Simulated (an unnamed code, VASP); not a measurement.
## One calculation of Zn4Se3S, two programs

```
Zn Se S
1.0
    -4.00154    0.00000    0.00000
     0.00000    0.00000   -5.65693
     0.00000   -8.00889    0.00000
Zn Se S
4 3 1
Direct
  0.00000 0.00653 0.25929
  0.50000 0.48231 0.50000
  0.00000 0.00653 0.74071
  0.50000 0.50525 0.00000
  0.50000 0.74988 0.25517
  0.50000 0.74988 0.74483
  0.00000 0.24911 0.00000
  0.00000 0.25053 0.50000
```

Alike in both runs: task single point; functional PBE; k mesh 4 × 4 × 2; occupations gaussian, width 0.1 eV; no spin polarisation.

```csv
,VASP,unnamed code
version,VASP 6.6.1,unnamed code
potentials or method,"VASP PAW PBE potentials, release 64 (Zn, Se, S)","scalar-relativistic, plane waves, PAW"
plane-wave cutoff (eV),520,420
valence electrons in the cell,72,102
```

```tsv
	VASP	unnamed code	unnamed code less VASP
gap on the k mesh at the Fermi level (eV)	1.28	1.28	-0.001
least direct gap on the mesh (eV)	1.28	1.28	-0.001
pressure (GPa)	0.3	0.1	-0.20
traceless stress, the component that is largest in VASP (GPa)	-0.23	-0.23	-0.003
```

The functional is the same, so the differences come from potentials, cutoffs and numerics. VASP's potentials hold 72 valence electrons a cell and the unnamed code's 102, so a difference there can come from the potentials and not from the codes.

How long it took:

|  | VASP | unnamed code |
| --- | --- | --- |
| wall time | not given | 5.1 s |
| run on | 1 core | 4 threads |
| processor | Intel Xeon 6975P-C (Granite Rapids) | Intel Xeon Platinum 8375C (Ice Lake) |
| launch command | `mpirun -np 1 vasp_std > vasp.out` | `dft run input.yaml --threads 4 --pin off --max-ram 8192MiB --backend cpu --events-out ev --progress --plain --runs-dir out` |

Each time is that of a single run on a shared host, so it is rough. A time includes anything else that the run computed. The unnamed code was a development build. These times show the scale of the cost.
